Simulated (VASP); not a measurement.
# Si6GeO16 (a cell with a defect) in VASP: notebook

Aim: see how the results for Si6GeO16 (a cell with a defect) move with the level of theory and the settings. Levels: PBE0, PBE. Tasks: single point.

All numbers are computed with VASP 6.6.1; they aren't measurements. Logs are shortened: lines on timing, memory, paths and dates and some standing lists are left out, and cuts for length are marked.

## Step 1: The cell of the first run

The cell holds a defect, 23 atoms: a = 8.726 Å, b = 8.726 Å, c = 7.186 Å, α = 65.69°, β = 65.69°, γ = 48.63°.

## Step 2: Single point, PBE0

Contents of POSCAR:

```
Si6GeO16
1.0
    0.0000000000      5.0813926900      7.0944098900
    5.0813926900      0.0000000000      7.0944098900
    5.0813926900      5.0813926900      0.0000000000
Si Ge O
6 1 16
Direct
    0.2719373100      0.2260736400      0.4542053800
    0.7477965000      0.7655476000      0.9106242100
    0.5781036600      0.1748545400      0.6042511400
    0.4360849900      0.8281898200      0.3625457000
    0.9287593900      0.3143939700      0.8710888300
   -0.0065934000     -0.0019693100      0.3154520300
    0.5189406000      0.4877155600     -0.2267172800
    0.1461444600      0.2345618400      0.7023485500
    0.5584906400      0.8179830100      0.1234798900
    0.4612681400      0.3253959700      0.7683483300
    0.9789236000      0.8299027800      0.3196077100
    0.4309327200      0.2768946500      0.4416454000
    0.9334844100      0.7567479000      0.8994645700
    0.1989539500      0.9163355400      0.3863537900
    0.7854127800      0.2907728900      0.8123407300
   -0.0106313600      0.1677701100      0.0937652100
    0.5627078400      0.5914006900      0.4953955400
    0.4354711000     -0.0289235500      0.4524430200
    0.8038156900      0.5556662400      0.8748797900
    0.3691920200      0.6541526300      0.9328817400
    0.7904065100      0.1570377800      0.4774042800
    0.1377533700      0.3547982000      0.2873240900
    0.6065906100      0.9579558200      0.7321565700
```

Contents of INCAR.step1:

```
ALGO = Normal ; EDIFF = 1E-5
ENCUT = 520 ; GGA = PE
GGA_COMPAT = False ; ISIF = 2
ISMEAR = -1 ; LASPH = True
LCHARG = False ; LREAL = False
LWAVE = True ; NBANDS = 84
NELECT = 138.0 ; NELM = 120
PREC = Accurate ; SIGMA = 0.01
```

Contents of INCAR.step2:

```
AEXX = 0.25 ; ALGO = Normal
EDIFF = 1E-6 ; ENCUT = 520
GGA = PE ; GGA_COMPAT = False
ISIF = 2 ; ISMEAR = -1
ISTART = 1 ; LASPH = True
LCHARG = False ; LHFCALC = True
LREAL = False ; LWAVE = False
NBANDS = 84 ; NELECT = 138.0
NELM = 120 ; PREC = Accurate
PRECFOCK = Fast ; SIGMA = 0.01
```

Contents of KPOINTS:

```
k-points
0
Gamma
  1 1 1
```

Potentials or basis: VASP PAW PBE potentials, release 64 (Si, Ge_d, O).

Run with:

```sh
$ cat potpaw_PBE.64/Si/POTCAR potpaw_PBE.64/Ge_d/POTCAR potpaw_PBE.64/O/POTCAR > POTCAR
$ cp INCAR.step1 INCAR
$ mpirun -np 1 vasp_gam > vasp.out
$ cp INCAR.step2 INCAR
$ mpirun -np 1 vasp_gam > vasp.out
```

OUTCAR:

```text
AEXX = 0.25
   EDIFF = 1E-6
   ENCUT = 520
   GGA = PE
   ISIF = 2
   ISMEAR = -1
   ISTART = 1
   LASPH = True
   LHFCALC = True
   LREAL = False
   NELECT = 138.0
   NELM = 120
   PREC = Accurate
   PRECFOCK = Fast

 ion  position               nearest neighbor table
   1  0.272  0.226  0.454-  22 1.54   8 1.67  18 1.67  12 1.68   3 2.98   4 3.01
   2  0.748  0.766  0.911-  13 1.54  19 1.66   9 1.67  23 1.67   3 3.00
   3  0.578  0.175  0.604-  23 1.62  21 1.62  10 1.63  12 1.64   6 2.98   1 2.98   2 3.00
   4  0.436  0.828  0.363-   9 1.61  14 1.62  18 1.62  17 1.62   1 3.01
   5  0.929  0.314  0.871-  16 1.61   8 1.62  19 1.62  15 1.62
   6  0.993  0.998  0.315-  11 1.54  14 1.66  16 1.66  21 1.67   3 2.98
   7  0.519  0.488  0.773-  20 1.66  10 1.81  17 1.81  15 1.82
   8  0.146  0.235  0.702-   5 1.62   1 1.67
   9  0.558  0.818  0.123-   4 1.61   2 1.67
  10  0.461  0.325  0.768-   3 1.63   7 1.81
  11  0.979  0.830  0.320-   6 1.54
  12  0.431  0.277  0.442-   3 1.64   1 1.68
  13  0.933  0.757  0.899-   2 1.54
  14  0.199  0.916  0.386-   4 1.62   6 1.66
  15  0.785  0.291  0.812-   5 1.62   7 1.82
  16  0.989  0.168  0.094-   5 1.61   6 1.66
  17  0.563  0.591  0.495-   4 1.62   7 1.81
  18  0.435  0.971  0.452-   4 1.62   1 1.67
  19  0.804  0.556  0.875-   5 1.62   2 1.66
  20  0.369  0.654  0.933-   7 1.66
  21  0.790  0.157  0.477-   3 1.62   6 1.67
  22  0.138  0.355  0.287-   1 1.54
  23  0.607  0.958  0.732-   3 1.62   2 1.67

  LATTYP: Found a body centered tetragonal cell.
 ALAT       =     7.1861744579
 C/A-ratio  =     1.9744608015

  Lattice vectors:

 A1 = (  -5.0813926900,   0.0000000000,   7.0944098900)
 A2 = (   5.0813926900,   0.0000000000,   7.0944098900)
 A3 = (   0.0000000000,   5.0813926900,  -7.0944098900)

Analysis of symmetry for initial positions (statically):
=====================================================================
 Subroutine PRICEL returns:
 Original cell was already a primitive cell.

 Routine SETGRP: Setting up the symmetry group for a
 body centered tetragonal supercell.

 Subroutine GETGRP returns: Found  1 space group operations
 (whereof  1 operations were pure point group operations)
 out of a pool of 16 trial point group operations.

The static configuration has the point symmetry C_1 .

Analysis of symmetry for dynamics (positions and initial velocities):
=====================================================================
 Subroutine PRICEL returns:
 Original cell was already a primitive cell.

 Routine SETGRP: Setting up the symmetry group for a
 body centered tetragonal supercell.

 Subroutine GETGRP returns: Found  1 space group operations
 (whereof  1 operations were pure point group operations)
 out of a pool of 16 trial point group operations.

The dynamic configuration has the point symmetry C_1 .

 Subroutine INISYM returns: Found  1 space group operations
 (whereof  1 operations are pure point group operations),
 and found     1 'primitive' translations

----------------------------------------------------------------------------------------

                                     Primitive cell

  volume of cell :     366.3632

  direct lattice vectors                    reciprocal lattice vectors
     0.000000000  5.081392690  7.094409890    -0.098398221  0.098398221  0.070478025
     5.081392690  0.000000000  7.094409890     0.098398221 -0.098398221  0.070478025
     5.081392690  5.081392690  0.000000000     0.098398221  0.098398221 -0.070478025

  length of vectors
     8.726465685  8.726465685  7.186174458     0.155985806  0.155985806  0.155985806

  position of ions in fractional coordinates (direct lattice)
     0.271937310  0.226073640  0.454205380
     0.747796500  0.765547600  0.910624210
     0.578103660  0.174854540  0.604251140
     0.436084990  0.828189820  0.362545700
     0.928759390  0.314393970  0.871088830
     0.993406600  0.998030690  0.315452030
[... 15 lines left out ...]
     0.137753370  0.354798200  0.287324090
     0.606590610  0.957955820  0.732156570

  ion indices of the primitive-cell ions
   primitive index   ion index
                 1           1
                 2           2
                 3           3
                 4           4
                 5           5
                 6           6
[... 15 lines left out ...]
                22          22
                23          23

----------------------------------------------------------------------------------------

 KPOINTS: k-points

Automatic generation of k-mesh.
 Grid dimensions read from file:
 generate k-points for:    1    1    1

 Generating k-lattice:

  Cartesian coordinates                     Fractional coordinates (reciprocal lattice)
    -0.098398221  0.098398221  0.070478025     1.000000000  0.000000000  0.000000000
     0.098398221 -0.098398221  0.070478025     0.000000000  1.000000000  0.000000000
[... 32 lines left out ...]
   ENCUT  =  520.0 eV  38.22 Ry    6.18 a.u.  16.23 16.23 13.36*2*pi/ulx,y,z
   NELM   =    120;   NELMIN=  2; NELMDL=  0     # of ELM steps
   EDIFF  = 0.1E-05   stopping-criterion for ELM
   LREAL  =      F    real-space projection
   EDIFFG = 0.1E-04   stopping-criterion for IOM
   NSW    =      0    number of steps for IOM
   IBRION =     -1    ionic relax: 0-MD 1-quasi-New 2-CG
   NFREE  =      0    steps in history (QN), initial steepest desc. (CG)
   ISIF   =      2    stress and relaxation
   ISYM   =      3    0-nonsym 1-usesym 2-fastsym
   POTIM  = 0.5000    time-step for ionic-motion
   TEBEG  =    0.0;   TEEND  =   0.0 temperature during run
   PSTRESS=    0.0 pullay stress
   NELECT =     138.0000    total number of electrons
   NUPDOWN=      -1.0000    fix difference up-down
   EMIN   =  10.00;   EMAX   =-10.00  energy-range for DOS
   EFERMI =   0.00;   METHOD = LEGACY
   ISMEAR =    -1;   SIGMA  =   0.01  broadening in eV -4-tet -1-fermi 0-gaus
   EFERMI_NEDOS =   21; number of points for ismear=-14 and -15
   IALGO  =     38    algorithm
   IMIX   =      1    mixing-type and parameters
     AMIX     =   0.40;   BMIX     =  1.00
     AMIX_MAG =   1.60;   BMIX_MAG =  1.00
  volume/ion in A,a.u.               =      15.93       107.49
  Fermi-wavevector in a.u.,A,eV,Ry     =   1.182308  2.234238 19.018931  1.397852
  Thomas-Fermi vector in A             =   2.318565
   LORBIT       =      0    0 simple, 1 ext, 2 COOP (PROOUT), +10 PAW based schemes
   GGA     = PE    functional components
   LHFCALC =     T    Hartree Fock is set to
   PRECFOCK=fast      Normal, Fast or Accurate (Low or Medium for compatibility)
   ENCUT4O =  -1.0   cutoff for four orbital integrals eV
   NKREDX  =     1    reduce k-point grid by
   NKREDY  =     1    reduce k-point grid by
   NKREDZ  =     1    reduce k-point grid by
   AEXX    =    0.2500 exact exchange contribution
   HFSCREEN=    0.0000 screening length (either q_TF or 0.3 A-1)
   HFSCREENC=   0.0000 screening length for correlation (either q_TF or 0.3 A-1)
   ENCUTFOCK=  -1.0 apply spherical cutoff to Coloumb kernel
   IVDW    =     0    specifies the selected vdW correction
   LEPSILON=     F    determine dielectric tensor
   LRPA    =     F    only Hartree local field effects (RPA)
 non-spin polarized calculation
  energy-cutoff  :      520.00
  volume of cell :      366.36
 maximum number of plane-waves:      4932
 NGX is ok and might be reduce to    70
  NGX = 36; NGY = 36; NGZ = 28

 number of electron     138.0000006 magnetization

 Free energy of the ion-electron system (eV)
  ---------------------------------------------------
  ext. energy  EPLUGINS =         0.00000000
  ---------------------------------------------------
  free energy    TOTEN  =      -218.71919740 eV

  energy without entropy =     -218.71919740  energy(sigma->0) =     -218.71919740

 E-fermi :  -0.8315     XC(G=0):  -6.4934

 val. band max:       -1.1204343034   @ k =   0.0000   0.0000   0.0000
 cond. band min:       4.9630619417   @ k =   0.0000   0.0000   0.0000
 fundamental gap:      6.0834962451
 Fermi energy:        -0.8314626332

 k-point     1 :       0.0000    0.0000    0.0000
  band No.  band energies     occupation
      1     -28.0388      2.00000
      2     -28.0243      2.00000
      3     -27.9512      2.00000
      4     -27.7837      2.00000
      5     -27.7464      2.00000
      6     -23.7000      2.00000
[... 73 lines left out ...]
     80       9.5303      0.00000
     81       9.6795      0.00000
 [bands above 81 left out]

------------------------ aborting loop because EDIFF is reached ----------------------------------------

  FORCE on cell =-STRESS in cart. coord.  units (eV):
  Direction    XX          YY          ZZ          XY          YZ          ZX
  --------------------------------------------------------------------------------------
  -------------------------------------------------------------------------------------
  Total       17.5256209     19.1862637     17.0569131      0.3129396     -0.9916482     -0.1590316
  in kB       76.6429487     83.9052626     74.5931987      1.3685457     -4.3366706     -0.6954763
  external PRESSURE =      78.3804700 kB  Pullay stress =       0.0000000 kB

 VOLUME and BASIS-vectors are now :
 -----------------------------------------------------------------------------
  energy-cutoff  :      520.00
  volume of cell :      366.36
      direct lattice vectors                 reciprocal lattice vectors
     0.000000000  5.081392690  7.094409890    -0.098398221  0.098398221  0.070478025
     5.081392690  0.000000000  7.094409890     0.098398221 -0.098398221  0.070478025
     5.081392690  5.081392690  0.000000000     0.098398221  0.098398221 -0.070478025

 POSITION                                       TOTAL-FORCE (eV/Angst)
 -----------------------------------------------------------------------------------
      3.45676      3.68982      3.53309         0.014015      0.037055      0.007507
      8.51729      8.42709     10.73628         0.001875     -0.081316     -0.058724
      3.95894      6.00801      5.34179         0.034348     -0.039575     -0.045628
      6.05059      4.05816      8.96928        -0.063413     -0.014512      0.010270
      6.02390      9.14574      8.81944        -0.031617      0.102343      0.028511
      6.67432      6.65082     14.12807         0.042561      0.023291      0.069146
[... 15 lines left out ...]
      3.26288      2.15999      3.49436         0.057882      0.673602     -0.041555
      8.58812      6.80270     11.09953         0.131053      0.248412      0.381958
 -----------------------------------------------------------------------------------
    total drift:                                0.000876      0.000904     -0.001635

  FREE ENERGIE OF THE ION-ELECTRON SYSTEM (eV)
  ---------------------------------------------------
  free  energy   TOTEN  =      -218.7191974010 eV

  energy  without entropy=     -218.7191974010  energy(sigma->0) =     -218.71919740
```

Run time: 3.8 min. Hardware: 1 thread of Intel Xeon 8481C, shared host; peak memory 0.66 GiB.

What came out:

* Free energy: -218.7192 eV
* Largest force: 0.839 eV/Å

Forces in eV/Å, atoms in the order of the input:
```
Si   0.014  0.037  0.008
Si   0.002 -0.081 -0.059
Si   0.034 -0.040 -0.046
Si  -0.063 -0.015  0.010
Si  -0.032  0.102  0.029
Si   0.043  0.023  0.069
Ge  -0.110  0.028  0.006
O    0.003 -0.312 -0.044
O    0.014  0.178  0.053
O   -0.225  0.050  0.534
O    0.423  0.022  0.544
O    0.022  0.305 -0.372
O    0.036 -0.437 -0.532
O   -0.194 -0.047  0.099
O    0.463 -0.235  0.233
O   -0.038 -0.140 -0.204
O    0.549  0.004 -0.163
O    0.015 -0.437 -0.151
O   -0.049  0.182  0.053
O   -0.838 -0.017 -0.001
O   -0.259 -0.093 -0.407
O    0.058  0.674 -0.042
O    0.131  0.248  0.382
```

Levels at points of the mesh, in eV from the Fermi level:
```tsv
k point	band 65	band 66	band 67	band 68	band 69	band 70	band 71	band 72	band 73	band 74
(0.00, 0.00, 0.00)	-0.66	-0.58	-0.45	-0.37	-0.29	5.79	8.13	8.90	9.28	9.35
```

Caveat: the k points lie up to 0.98 Å⁻¹ apart, too coarse for converged energies, forces and pressures; the cell carries a net charge on a neutralising background, which shifts energy and pressure; the cell is charged against a uniform background, so pressure and absolute levels hang on convention; the PAW data sets were made with another functional, which shifts forces and pressure a little.

## Step 3: Single point, PBE

Contents of INCAR:

```
SYSTEM = Si6GeO16
PREC = Accurate ; ENCUT = 520
EDIFF = 1E-6 ; ISMEAR = -1
SIGMA = 0.01 ; LREAL = .FALSE.
LASPH = .TRUE. ; NELM = 120
ALGO = Normal ; ISIF = 2
LWAVE = .FALSE. ; LCHARG = .TRUE.
GGA = PE ; LELF = .TRUE.
LVHAR = .TRUE. ; NBANDS = 84
NELECT = 138.0 ; GGA_COMPAT = .FALSE.
```

Contents of KPOINTS:

```
regular mesh
0
G
  1 1 1
  0 0 0
```

Contents of POSCAR:

```
Si6GeO16
1.0
    0.0000000000      5.0813926900      7.0944098900
    5.0813926900      0.0000000000      7.0944098900
    5.0813926900      5.0813926900      0.0000000000
Si Ge O
6 1 16
Direct
    0.2721992645      0.2457358502      0.4624772755
    0.7325414772      0.7576798610      0.9352697937
    0.5782734847      0.1810989062      0.6323149062
    0.4349213013      0.8239597245      0.3690657647
    0.9104652163      0.3103114423      0.8816363896
   -0.0056842892      0.0121686904      0.3040438320
    0.1182488140      0.6551463077      0.0919648155
    0.1064886948      0.2864027569      0.6815755711
    0.5243736507      0.8637119198      0.1122583117
    0.4300804426      0.3075152251      0.8072974543
    0.9799369730      0.8417736696      0.2813133162
    0.4468951677      0.2647238504      0.4540710200
    0.9318699412      0.7053206328      0.9822578567
    0.1972954615      0.8985970962      0.3958094575
    0.7957810602      0.2373869007      0.8696806579
    0.0177791229      0.1716885032      0.0921190948
    0.5881954714      0.5999119443      0.4784394712
    0.3907078047      0.0128051082      0.4372732738
    0.7816101015      0.5546111131      0.9030776450
    0.3000758460      0.6886606534      0.9363566408
    0.7935300090      0.1547996061      0.4711602821
    0.1555526818      0.4192374788      0.2696966803
    0.6765874437      0.9263998627      0.7183232496
```

Potentials or basis: VASP PAW PBE potentials, release 64 (Si, Ge_d, O).

Run with:

```sh
$ cat potpaw_PBE.64/Si/POTCAR potpaw_PBE.64/Ge_d/POTCAR potpaw_PBE.64/O/POTCAR > POTCAR
$ mpirun -np 1 vasp_gam > vasp.out
```

It took 83 s on 1 thread of Intel Xeon 8481C, shared host; peak memory 0.55 GiB.

It converged, with:

| Item | Value |
| --- | --- |
| Free energy | -162.6037 eV |
| Largest force | 0.728 eV/Å |

Forces on the atoms (eV/Å):
```
Si   0.029 -0.036 -0.004
Si   0.035 -0.007 -0.013
Si  -0.191 -0.008  0.001
Si   0.017 -0.134  0.016
Si   0.033  0.107  0.176
Si  -0.116  0.029 -0.058
Ge   0.722 -0.039  0.086
O    0.059  0.050  0.032
O    0.051 -0.147 -0.062
O    0.044  0.026  0.030
O   -0.234 -0.148 -0.114
O   -0.125  0.023  0.015
O    0.312  0.030  0.082
O   -0.212  0.101 -0.235
O   -0.068 -0.001 -0.093
O   -0.123  0.077 -0.007
O   -0.150  0.222  0.163
O    0.007 -0.205 -0.107
O    0.010  0.198  0.011
O   -0.005 -0.019  0.122
O   -0.176  0.002 -0.105
O    0.228 -0.085  0.075
O   -0.145 -0.035 -0.011
```

Levels at points of the mesh, in eV from the Fermi level:
| k point | band 67 | band 68 | band 69 | band 70 | band 71 | band 72 |
| --- | --- | --- | --- | --- | --- | --- |
| (0.00, 0.00, 0.00) | -0.51 | -0.40 | -0.35 | 2.54 | 4.69 | 5.71 |

Caveat: the k points lie up to 0.98 Å⁻¹ apart, too coarse for converged energies, forces and pressures; the cell carries a net charge on a neutralising background, which shifts energy and pressure; the cell is charged against a uniform background, so pressure and absolute levels hang on convention.

## Step 4: Single point, PBE

Contents of INCAR:

```
PREC = Accurate ; ENCUT = 520
EDIFF = 1E-6 ; ISMEAR = -1
SIGMA = 0.01 ; LREAL = False
LASPH = True ; NELM = 120
ALGO = Normal ; ISIF = 2
LWAVE = False ; LCHARG = True
GGA = PE ; LELF = True
LVHAR = True ; NBANDS = 84
NELECT = 138.0 ; GGA_COMPAT = False
```

Contents of KPOINTS:

```
Automatic mesh
0
Gamma
  1 1 1
```

Contents of POSCAR:

```
Si6GeO16
1.0
    0.0000000000      5.0813926900      7.0944098900
    5.0813926900      0.0000000000      7.0944098900
    5.0813926900      5.0813926900      0.0000000000
Si Ge O
6 1 16
Direct
    0.2888740342      0.2297237149      0.4562984473
    0.7496820658      0.7436494677      0.9197954805
    0.5784345870      0.1945585280      0.6297182511
    0.4393978266      0.8277305378      0.3715485520
    0.9021016165      0.3153250806      0.8693007429
   -0.0130849103      0.0393599639      0.3118341101
    0.2369152975      0.5154462213     -0.0206194773
    0.1057652259      0.2788026300      0.6657795531
    0.5666297553      0.8360112189      0.1206084120
    0.4114919617      0.3166441455      0.8209557907
    0.9848758972      0.8599934017      0.3202899116
    0.4348286213      0.2796148742      0.4680998237
    0.9787599065      0.6473822503      0.9373136178
    0.1891040627      0.9697469380      0.3772694053
    0.7869308456      0.2403637586      0.8618403696
   -0.0060912574      0.2035849210      0.0856601915
    0.5442580355      0.6001938817      0.4941226451
    0.4416858693     -0.0164235787      0.4483447338
    0.7651967441      0.5704206147      0.8647756877
    0.2943215001      0.6720476703      0.9487928162
    0.7799349239      0.1901704276      0.4825957230
    0.1995676420      0.3675680412      0.2424161087
    0.6668848288      0.9489362441      0.7320105988
```

Run with:

```sh
$ cat potpaw_PBE.64/Si/POTCAR potpaw_PBE.64/Ge_d/POTCAR potpaw_PBE.64/O/POTCAR > POTCAR
$ mpirun -np 1 vasp_gam > vasp.out
```

Wall time 99 s (1 thread of Intel Xeon 8481C, shared host); peak memory 0.55 GiB.

The run converged. Its results:

```yaml
Free_energy: -162.6195 eV
Largest_force: 0.157 eV/Å
```

Forces on the atoms (eV/Å):
```
Si   0.018 -0.005  0.004
Si   0.000 -0.018  0.009
Si   0.017 -0.002 -0.001
Si   0.036 -0.089  0.078
Si   0.029  0.001  0.137
Si   0.090 -0.001  0.116
Ge  -0.021  0.023  0.023
O    0.023 -0.016 -0.033
O    0.031  0.031 -0.017
O    0.051 -0.004 -0.003
O   -0.075 -0.021 -0.132
O    0.008  0.022 -0.022
O   -0.011  0.050  0.025
O   -0.027 -0.020  0.002
O   -0.019 -0.075 -0.136
O   -0.009 -0.004 -0.012
O   -0.045  0.097 -0.111
O   -0.017 -0.011 -0.042
O   -0.031  0.028 -0.006
O    0.021  0.006  0.020
O   -0.046  0.003  0.039
O   -0.033 -0.018  0.038
O    0.009  0.025  0.023
```

Levels at points of the mesh, in eV from the Fermi level:
```
           k point  band 66  band 67  band 68  band 69  band 70  band 71  band 72  band 73
(0.00, 0.00, 0.00)    -0.86    -0.77    -0.67    -0.31     2.45     4.61     5.53     5.83
```

Caveat: the k points lie up to 0.98 Å⁻¹ apart, too coarse for converged energies, forces and pressures; the cell carries a net charge on a neutralising background, which shifts energy and pressure; the cell is charged against a uniform background, so pressure and absolute levels hang on convention.
